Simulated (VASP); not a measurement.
Write the native input for VASP 6.6.1 that does the following.

| Quantity | Value |
| --- | --- |
| Task | electric field gradients |
| Functional | PBEsol |
| Potentials or basis | VASP PAW PBE potentials, release 64 (Pb_d) |
| Cutoff | 520 eV |
| k mesh | 14 × 14 × 8 |
| Occupations | fermi-dirac, width 0.08 eV |
| Spin | no spin polarisation |
| Dipole correction | no |
| Further INCAR settings | ALGO = Normal; EDIFF = 1e-08; NBANDS = 21 |

The structure of Pb lies in POSCAR:

```
Pb
1.0
    3.5496007044      0.0000000000      0.0000000000
   -1.7748003522      3.0740443833      0.0000000000
    0.0000000000      0.0000000000      5.5900000000
Pb
2
Direct
    0.3333333333      0.6666666667      0.2500000000
    0.6666666667      0.3333333333      0.7500000000
```

This isn't the form of Pb at room conditions, which is fcc.

This cell differs from its parent crystal: equal xx and yy strain of +2 %.

One way to write it, as run:

INCAR

```
PREC = Accurate
ENCUT = 520
EDIFF = 1E-8
ISMEAR = -1
SIGMA = 0.08
LREAL = False
LASPH = True
NELM = 80
ALGO = Normal
ISIF = 2
LWAVE = False
LCHARG = False
GGA = PS
LEFG = True
NBANDS = 21
```

KPOINTS

```
regular mesh
0
Gamma
  14 14 8
```

Potentials or basis: VASP PAW PBE potentials, release 64 (Pb_d).

Run with:

```sh
$ cat potpaw_PBE.64/Pb_d/POTCAR > POTCAR
$ mpirun -np 1 vasp_std > vasp.out
```

It gave:

```
Pressure                                : -0.8 GPa
Band gap on the k mesh                  : zero (bands 14 and 15 overlap by 6.94 eV)
Largest electric field gradient by atom : Pb -61.0 V/Å²
```

Caveat: the cell differs from its parent crystal (equal xx and yy strain of +2 %); without QUAD_EFG the Cq values of the log hold for a quadrupole moment of 1 mb, not for the nuclei; the PAW data sets were made with another functional, which shifts forces and pressure a little; spin-orbit coupling is left out, which moves the levels of the heavy elements.

Wall time 120 s on 1 thread of Intel(R) Xeon(R) Platinum 8488C (Sapphire Rapids) (shared host), peak memory 0.25 GiB.
